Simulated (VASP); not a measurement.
CdH6: relaxation of cell and atoms with PBE

Crystal: CdH6.

```
CELL_PARAMETERS angstrom
5.95419 0.00000 0.00000
0.00000 5.95419 0.00000
0.00000 0.00000 5.95419
ATOMIC_POSITIONS crystal
Cd 0.00000 0.00000 0.00000
H 0.93699 0.50000 0.50000
H 0.06301 0.50000 0.50000
H 0.50000 0.50000 0.93699
H 0.50000 0.50000 0.06301
H 0.50000 0.06301 0.50000
H 0.50000 0.93699 0.50000
```

The cell was generated, and may not be a known phase.

* Program: VASP 6.6.1
* Task: relaxation of cell and atoms
* Functional: PBE
* Potentials or basis: VASP PAW PBE potentials, release 64 (Cd, H)
* Cutoff: 600 eV
* k mesh: 4 × 4 × 4
* Occupations: gaussian, width 0.02 eV
* Spin: no spin polarisation
* Dipole correction: no
* Further INCAR settings: ALGO = Normal; EDIFF = 1e-07; IBRION = 2; EDIFFG = -0.01; NSW = 100; ISIF = 3

```yaml
Relaxed_volume: 30.15 Å³/atom
Relaxed_cell: a = 5.954 Å, b = 5.954 Å, c = 5.954 Å, α = 90.00°, β = 90.00°, γ = 90.00°
Space_group_after_relaxing_to_0.1_Å: Pm-3m (No. 221)
Energy_gained_by_relaxing: 0.0 meV/atom
Ionic_steps: 3
Pressure_after_relaxing: 0.0 GPa
Band_gap_on_the_k_mesh: 3.76 eV
```

Final structure:
```xyz
7
Lattice="5.9540 0.0000 0.0000 0.0000 5.9540 0.0000 0.0000 0.0000 5.9540" Properties=species:S:1:pos:R:3 pbc="T T T"
Cd    0.0000    5.9540    0.0000
H     5.5791    2.9770    2.9770
H     0.3749    2.9770    2.9770
H     2.9770    2.9770    5.5791
H     2.9770    2.9770    0.3749
H     2.9770    0.3749    2.9770
H     2.9770    5.5791    2.9770
```

Levels at points of the mesh, in eV from the valence-band top:
```tsv
k point	band 5	band 6	band 7	band 8	band 9	band 10	band 11	band 12	band 13
(0.00, 0.00, 0.00)	-6.25	-5.31	-4.95	-4.95	-0.20	4.44	4.44	4.44	6.70
(0.50, 0.00, 0.00)	-6.25	-5.18	-5.07	-4.95	-0.22	4.02	4.98	4.98	5.92
(0.50, 0.50, 0.00)	-6.25	-5.06	-5.06	-5.06	-0.16	3.99	3.99	4.54	5.31
(0.50, 0.50, 0.50)	-6.25	-5.05	-5.05	-5.05	0.00	3.76	3.76	3.76	4.00
```

Run time: 59 s on 1 thread of Intel Xeon 8481C (shared host), peak memory 0.34 GiB.

A k mesh can miss the band edges.
